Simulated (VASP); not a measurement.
# SrO (m.ar) in VASP: single point with PBE

Aim: the single point of SrO (m.ar) with PBE.

Program: VASP 6.6.1. These are calculated values, not measurements. Logs are shortened: lines on timing, memory, paths and dates and some standing lists are left out, and cuts for length are marked.

## (1) The cell of the first run

The cell holds a slab with vacuum, 8 atoms: a = 3.673 Å, b = 3.673 Å, c = 27.897 Å, α = 90.00°, β = 90.00°, γ = 90.00°.

## (2) Single point, PBE

INCAR

```
SYSTEM = SrO
  PREC = Accurate
  ENCUT = 520
  EDIFF = 1E-6
  ISMEAR = 0
  SIGMA = 0.05
  LREAL = .FALSE.
  LASPH = .TRUE.
  NELM = 120
  ALGO = Normal
  ISIF = 2
  LWAVE = .FALSE.
  LCHARG = .FALSE.
  LDIPOL = .TRUE.
  IDIPOL = 3
  DIPOL = 0.5 0.5 0.367
  GGA = PE
  NBANDS = 42
  GGA_COMPAT = .FALSE.
  NELMDL = -8
```

KPOINTS

```
Automatic mesh
0
G
  10 10 1
  0 0 0
```

POSCAR

```
SrO
1.0
    3.6734772366      0.0000000000      0.0000000000
    0.0000000000      3.6734772366      0.0000000000
    0.0000000000      0.0000000000     27.8972165282
Sr O
4 4
Direct
    0.0000000000      0.0000000000      0.2289554337
    0.5000000000      0.5000000000      0.3206823355
    1.0000000000      1.0000000000      0.4138081933
    0.5000000000      0.5000000000      0.5055250776
    0.5000000000      0.5000000000      0.2311719101
    0.0000000000      1.0000000000      0.3194150462
    0.5000000000      0.5000000000      0.4150714863
    0.0000000000      1.0000000000      0.5033128604
```

Potentials or basis: VASP PAW PBE potentials, release 64 (Sr_sv, O).

Run with:

```sh
$ cat potpaw_PBE.64/Sr_sv/POTCAR potpaw_PBE.64/O/POTCAR > POTCAR
$ mpirun -np 1 vasp_std > vasp.out
```

OUTCAR:

```text
SYSTEM = SrO
   PREC = Accurate
   ENCUT = 520
   EDIFF = 1E-6
   ISMEAR = 0
   LREAL = .FALSE.
   LASPH = .TRUE.
   NELM = 120
   ISIF = 2
   GGA = PE
   NELMDL = -8

 ion  position               nearest neighbor table
   1  0.000  0.000  0.229-   6 2.52   5 2.60   5 2.60   5 2.60   5 2.60   2 3.65   2 3.65   2 3.65
                             2 3.65
   2  0.500  0.500  0.321-   5 2.50   6 2.60   6 2.60   6 2.60   6 2.60   7 2.63   1 3.65   1 3.65
                             1 3.65   1 3.65   3 3.67   3 3.67   3 3.67   3 3.67
   3  0.000  0.000  0.414-   8 2.50   7 2.60   7 2.60   7 2.60   7 2.60   6 2.63   4 3.65   4 3.65
                             4 3.65   4 3.65   2 3.67   2 3.67   2 3.67   2 3.67
   4  0.500  0.500  0.506-   7 2.52   8 2.60   8 2.60   8 2.60   8 2.60   3 3.65   3 3.65   3 3.65
                             3 3.65
   5  0.500  0.500  0.231-   2 2.50   1 2.60   1 2.60   1 2.60   1 2.60
   6  0.000  0.000  0.319-   1 2.52   2 2.60   2 2.60   2 2.60   2 2.60   3 2.63
   7  0.500  0.500  0.415-   4 2.52   3 2.60   3 2.60   3 2.60   3 2.60   2 2.63
   8  0.000  0.000  0.503-   3 2.50   4 2.60   4 2.60   4 2.60   4 2.60

  LATTYP: Found a simple tetragonal cell.
 ALAT       =     3.6734772366
 C/A-ratio  =     7.5942260511

  Lattice vectors:

 A1 = (   3.6734772366,   0.0000000000,   0.0000000000)
 A2 = (   0.0000000000,   3.6734772366,   0.0000000000)
 A3 = (   0.0000000000,   0.0000000000,  27.8972165282)

Analysis of symmetry for initial positions (statically):
=====================================================================
 Subroutine PRICEL returns:
 Original cell was already a primitive cell.

 Routine SETGRP: Setting up the symmetry group for a
 simple tetragonal supercell.

 Subroutine GETGRP returns: Found  8 space group operations
 (whereof  8 operations were pure point group operations)
 out of a pool of 16 trial point group operations.

The static configuration has the point symmetry C_4v.

Analysis of symmetry for dynamics (positions and initial velocities):
=====================================================================
 Subroutine PRICEL returns:
 Original cell was already a primitive cell.

 Routine SETGRP: Setting up the symmetry group for a
 simple tetragonal supercell.

 Subroutine GETGRP returns: Found  8 space group operations
 (whereof  8 operations were pure point group operations)
 out of a pool of 16 trial point group operations.

The dynamic configuration has the point symmetry C_4v.

 Subroutine INISYM returns: Found  8 space group operations
 (whereof  8 operations are pure point group operations),
 and found     1 'primitive' translations

----------------------------------------------------------------------------------------

                                     Primitive cell

  volume of cell :     376.4572

  direct lattice vectors                    reciprocal lattice vectors
     3.673477237  0.000000000  0.000000000     0.272221641  0.000000000  0.000000000
     0.000000000  3.673477237  0.000000000     0.000000000  0.272221641  0.000000000
     0.000000000  0.000000000 27.897216528     0.000000000  0.000000000  0.035845870

  length of vectors
     3.673477237  3.673477237 27.897216528     0.272221641  0.272221641  0.035845870

  position of ions in fractional coordinates (direct lattice)
     0.000000000  0.000000000  0.228955434
     0.500000000  0.500000000  0.320682336
     0.000000000  0.000000000  0.413808193
     0.500000000  0.500000000  0.505525078
     0.500000000  0.500000000  0.231171910
     0.000000000  0.000000000  0.319415046
     0.500000000  0.500000000  0.415071486
     0.000000000  0.000000000  0.503312860

  ion indices of the primitive-cell ions
   primitive index   ion index
                 1           1
                 2           2
                 3           3
                 4           4
                 5           5
                 6           6
                 7           7
                 8           8

----------------------------------------------------------------------------------------

 KPOINTS: Automatic mesh

Automatic generation of k-mesh.
 Grid dimensions read from file:
 generate k-points for:   10   10    1

 Generating k-lattice:

  Cartesian coordinates                     Fractional coordinates (reciprocal lattice)
     0.027222164  0.000000000  0.000000000     0.100000000  0.000000000  0.000000000
     0.000000000  0.027222164  0.000000000     0.000000000  0.100000000  0.000000000
     0.000000000  0.000000000  0.035845870     0.000000000  0.000000000  1.000000000

  Length of vectors
     0.027222164  0.027222164  0.035845870

  Shift w.r.t. Gamma in fractional coordinates (k-lattice)
     0.000000000  0.000000000  0.000000000

 Subroutine IBZKPT returns following result:
 ===========================================

 Found     21 irreducible k-points:

 Following reciprocal coordinates:
            Coordinates               Weight
  0.000000  0.000000  0.000000      1.000000
  0.100000  0.000000  0.000000      4.000000
  0.200000  0.000000  0.000000      4.000000
  0.300000  0.000000  0.000000      4.000000
  0.400000  0.000000  0.000000      4.000000
  0.500000  0.000000  0.000000      2.000000
[... 13 lines left out ...]
  0.500000  0.400000  0.000000      4.000000
  0.500000  0.500000  0.000000      1.000000
   k-points           NKPTS =     21   k-points in BZ     NKDIM =     21   number of bands    NBANDS=     42
   number of dos      NEDOS =    301   number of ions     NIONS =      8
   total plane-waves  NPLWV = 164640
   dimension x,y,z NGX =    28 NGY =   28 NGZ =  210
   dimension x,y,z NGXF=    56 NGYF=   56 NGZF=  420
   ions per type =               4   4
   NGX,Y,Z   is equivalent  to a cutoff of  12.67, 12.67, 12.51 a.u.
   NGXF,Y,Z  is equivalent  to a cutoff of  25.34, 25.34, 25.03 a.u.
 SYSTEM =  SrO
   PREC   = accura    normal or accurate (medium, high low for compatibility)
   ISTART =      0    job   : 0-new  1-cont  2-samecut
   ICHARG =      2    charge: 1-file 2-atom 10-const
   ISPIN  =      1    spin polarized calculation?
   LNONCOLLINEAR =      F non collinear calculations
   LSORBIT =      F    spin-orbit coupling
   LASPH  =      T    aspherical Exc in radial PAW
   ENCUT  =  520.0 eV  38.22 Ry    6.18 a.u.   6.83  6.83 51.87*2*pi/ulx,y,z
   NELM   =    120;   NELMIN=  2; NELMDL= -8     # of ELM steps
   EDIFF  = 0.1E-05   stopping-criterion for ELM
   LREAL  =      F    real-space projection
   EDIFFG = 0.1E-04   stopping-criterion for IOM
   NSW    =      0    number of steps for IOM
   IBRION =     -1    ionic relax: 0-MD 1-quasi-New 2-CG
   NFREE  =      0    steps in history (QN), initial steepest desc. (CG)
   ISIF   =      2    stress and relaxation
   ISYM   =      2    0-nonsym 1-usesym 2-fastsym
   POTIM  = 0.5000    time-step for ionic-motion
   TEBEG  =    0.0;   TEEND  =   0.0 temperature during run
   PSTRESS=    0.0 pullay stress
   NELECT =      64.0000    total number of electrons
   NUPDOWN=      -1.0000    fix difference up-down
   EMIN   =  10.00;   EMAX   =-10.00  energy-range for DOS
   EFERMI =   0.00;   METHOD = LEGACY
   ISMEAR =     0;   SIGMA  =   0.05  broadening in eV -4-tet -1-fermi 0-gaus
   EFERMI_NEDOS =   21; number of points for ismear=-14 and -15
   IALGO  =     38    algorithm
   IMIX   =      4    mixing-type and parameters
     AMIX     =   0.40;   BMIX     =  1.00
     AMIX_MAG =   1.60;   BMIX_MAG =  1.00
  volume/ion in A,a.u.               =      47.06       317.56
  Fermi-wavevector in a.u.,A,eV,Ry     =   0.906907  1.713807 11.190535  0.822481
  Thomas-Fermi vector in A             =   2.030651
   LORBIT       =      0    0 simple, 1 ext, 2 COOP (PROOUT), +10 PAW based schemes
   GGA     = PE    functional components
   LHFCALC =     F    Hartree Fock is set to
   AEXX    =    0.0000 exact exchange contribution
   IVDW    =     0    specifies the selected vdW correction
   LEPSILON=     F    determine dielectric tensor
   LRPA    =     F    only Hartree local field effects (RPA)
 non-spin polarized calculation
 Gauss-broadening in eV      SIGMA  =   0.05
  energy-cutoff  :      520.00
  volume of cell :      376.46
 maximum number of plane-waves:     10220
 NGX is ok and might be reduce to    28
   NGX = 13   NGY = 13   NGZ =103

 dipolmoment           0.000000      0.000000      0.000000 electrons x Angstroem

 number of electron      63.9999999 magnetization

 dipolmoment           0.000000      0.000000     -0.000003 electrons x Angstroem

 Free energy of the ion-electron system (eV)
  ---------------------------------------------------
  ext. energy  EPLUGINS =         0.00000000
  ---------------------------------------------------
  free energy    TOTEN  =       -47.37770956 eV

  energy without entropy =      -47.37770956  energy(sigma->0) =      -47.37770956

 E-fermi :  -1.3489     XC(G=0):  -4.1709

 val. band max:       -1.6043247999   @ k =   0.0000   0.0000   0.0000
 cond. band min:       0.8077790408   @ k =   0.0000   0.0000   0.0000
 fundamental gap:      2.4121038406
 Fermi energy:        -1.3488581943

 k-point     1 :       0.0000    0.0000    0.0000
  band No.  band energies     occupation
      1     -34.5655      2.00000
      2     -34.5647      2.00000
      3     -34.1507      2.00000
      4     -34.0734      2.00000
      5     -17.6217      2.00000
      6     -17.4528      2.00000
[... 34 lines left out ...]
     41       3.4503      0.00000
     42       3.6961      0.00000

 k-point     2 :       0.1000    0.0000    0.0000
  band No.  band energies     occupation
      1     -34.5614      2.00000
      2     -34.5606      2.00000
      3     -34.1453      2.00000
      4     -34.0716      2.00000
      5     -17.6878      2.00000
      6     -17.5433      2.00000
[... 34 lines left out ...]
     41       3.5997      0.00000
     42       3.9097      0.00000

 k-point     3 :       0.2000    0.0000    0.0000
  band No.  band energies     occupation
      1     -34.5505      2.00000
      2     -34.5500      2.00000
      3     -34.1305      2.00000
      4     -34.0675      2.00000
      5     -17.8570      2.00000
      6     -17.7633      2.00000
[... 34 lines left out ...]
     41       4.0380      0.00000
     42       4.4479      0.00000

 k-point     4 :       0.3000    0.0000    0.0000
  band No.  band energies     occupation
      1     -34.5371      2.00000
      2     -34.5367      2.00000
      3     -34.1103      2.00000
      4     -34.0643      2.00000
      5     -18.0533      2.00000
      6     -18.0020      2.00000
[... 709 lines left out ...]
     41       5.5239      0.00000
     42       5.6274      0.00000

 k-point    20 :       0.5000    0.4000    0.0000
  band No.  band energies     occupation
      1     -34.4907      2.00000
      2     -34.4903      2.00000
      3     -34.0410      2.00000
      4     -34.0406      2.00000
      5     -17.5897      2.00000
      6     -17.5892      2.00000
[... 34 lines left out ...]
     41       5.5955      0.00000
     42       5.5955      0.00000

 k-point    21 :       0.5000    0.5000    0.0000
  band No.  band energies     occupation
      1     -34.4873      2.00000
      2     -34.4870      2.00000
      3     -34.0374      2.00000
      4     -34.0370      2.00000
      5     -17.4653      2.00000
      6     -17.4647      2.00000
[... 34 lines left out ...]
     41       5.9692      0.00000
     42       5.9694      0.00000

------------------------ aborting loop because EDIFF is reached ----------------------------------------

 vacuum level on the upper side and lower side of the slab       (xc-potential included)        -0.101        -0.102

  FORCE on cell =-STRESS in cart. coord.  units (eV):
  Direction    XX          YY          ZZ          XY          YZ          ZX
  --------------------------------------------------------------------------------------
  -------------------------------------------------------------------------------------
  Total       -2.1452346     -2.1452346      0.4184537      0.0000000      0.0000000      0.0000000
  in kB       -9.1299792     -9.1299792      1.7809116      0.0000000      0.0000000      0.0000000
  external PRESSURE =      -5.4930156 kB  Pullay stress =       0.0000000 kB

 VOLUME and BASIS-vectors are now :
 -----------------------------------------------------------------------------
  energy-cutoff  :      520.00
  volume of cell :      376.46
      direct lattice vectors                 reciprocal lattice vectors
     3.673477237  0.000000000  0.000000000     0.272221641  0.000000000  0.000000000
     0.000000000  3.673477237  0.000000000     0.000000000  0.272221641  0.000000000
     0.000000000  0.000000000 27.897216528     0.000000000  0.000000000  0.035845870

 POSITION                                       TOTAL-FORCE (eV/Angst)
 -----------------------------------------------------------------------------------
      0.00000      0.00000      6.38722         0.000000      0.000000     -0.039859
      1.83674      1.83674      8.94614         0.000000      0.000000      0.001440
      0.00000      0.00000     11.54410        -0.000000      0.000000     -0.003285
      1.83674      1.83674     14.10274         0.000000      0.000000      0.040846
      1.83674      1.83674      6.44905         0.000000     -0.000000     -0.027474
      0.00000      0.00000      8.91079         0.000000      0.000000      0.001503
      1.83674      1.83674     11.57934         0.000000      0.000000     -0.000700
      0.00000      0.00000     14.04103         0.000000      0.000000      0.027530
 -----------------------------------------------------------------------------------
    total drift:                                0.000000      0.000000      0.001040

  FREE ENERGIE OF THE ION-ELECTRON SYSTEM (eV)
  ---------------------------------------------------
  free  energy   TOTEN  =       -47.3777095582 eV

  energy  without entropy=      -47.3777095582  energy(sigma->0) =      -47.37770956

 vacuum level on the upper side and lower side of the slab         1.860         1.859
```

Run time: 12 min. Hardware: 1 thread of Intel Xeon 6975P-C, shared host; peak memory 0.58 GiB.

What came out:

```
Free energy            : -47.3777 eV
Largest force          : 0.041 eV/Å
Band gap on the k mesh : 2.41 eV, direct
```

Forces in eV/Å, atoms in the order of the input:
```
Sr   0.000  0.000 -0.040
Sr   0.000  0.000  0.001
Sr   0.000  0.000 -0.003
Sr   0.000  0.000  0.041
O    0.000  0.000 -0.027
O    0.000  0.000  0.002
O    0.000  0.000 -0.001
O    0.000  0.000  0.028
```
